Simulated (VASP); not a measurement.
# Cs2Sc6Rh: single point with PBEsol

The system is Cs2Sc6Rh.

```xyz
9
Lattice="3.9920 6.9144 0.0000 -3.9920 6.9144 0.0000 0.0000 0.0000 3.9702" Properties=species:S:1:pos:R:3 pbc="T T T"
Sc   -2.0599    6.9144    0.0000
Sc    3.0260    5.2411    0.0000
Sc   -0.9661    1.6733    0.0000
Sc    0.8527    6.9144    1.9851
Sc    1.5697    2.7187    1.9851
Sc   -2.4224    4.1956    1.9851
Rh    0.0000    0.0000    1.9851
Cs   -0.0004    4.6098    0.0000
Cs    0.0004    9.2189    0.0000
```

```yaml
Program: VASP 6.6.1
Task: single point
Functional: PBEsol
Potentials_or_basis: VASP PAW PBE potentials, release 64 (Sc_sv, Rh_pv, Cs_sv)
Cutoff: 520 eV
k_mesh: 5 × 5 × 9
Occupations: fermi-dirac, width 0.0436 eV
Spin: no spin polarisation
```

- Pressure: -1.3 GPa
- Largest force: 0.910 eV/Å
- Band gap on the k mesh: zero (an odd number of electrons rules out a gap without spin polarisation)

Forces in eV/Å, atoms in the order of the input:
```
Sc  -0.910  0.001  0.000
Sc   0.455  0.788  0.000
Sc   0.456 -0.788  0.000
Sc   0.525  0.000  0.000
Sc  -0.262 -0.454  0.000
Sc  -0.263  0.454  0.000
Rh   0.000  0.000  0.000
Cs   0.002 -0.001  0.000
Cs  -0.002  0.001  0.000
```

Stress tensor (GPa, compression positive):
```
 0.46  0.00  0.00
 0.00  0.46  0.00
 0.00  0.00 -4.69
```

Levels at points of the mesh, in eV from the Fermi level:
```tsv
k point	band 47	band 48	band 49	band 50	band 51	band 52
(0.00, 0.00, 0.00)	-0.72	0.04	0.35	0.35	0.58	0.74
```

Run time: 11 min on 1 thread of Intel(R) Xeon(R) Processor (Emerald Rapids) (shared host), peak memory 0.65 GiB.

Caveat: the stress differs along the axes, from -5 to 0 GPa; the PAW data sets were made with another functional, which shifts forces and pressure a little; spin-orbit coupling is left out, which moves the levels of the heavy elements.
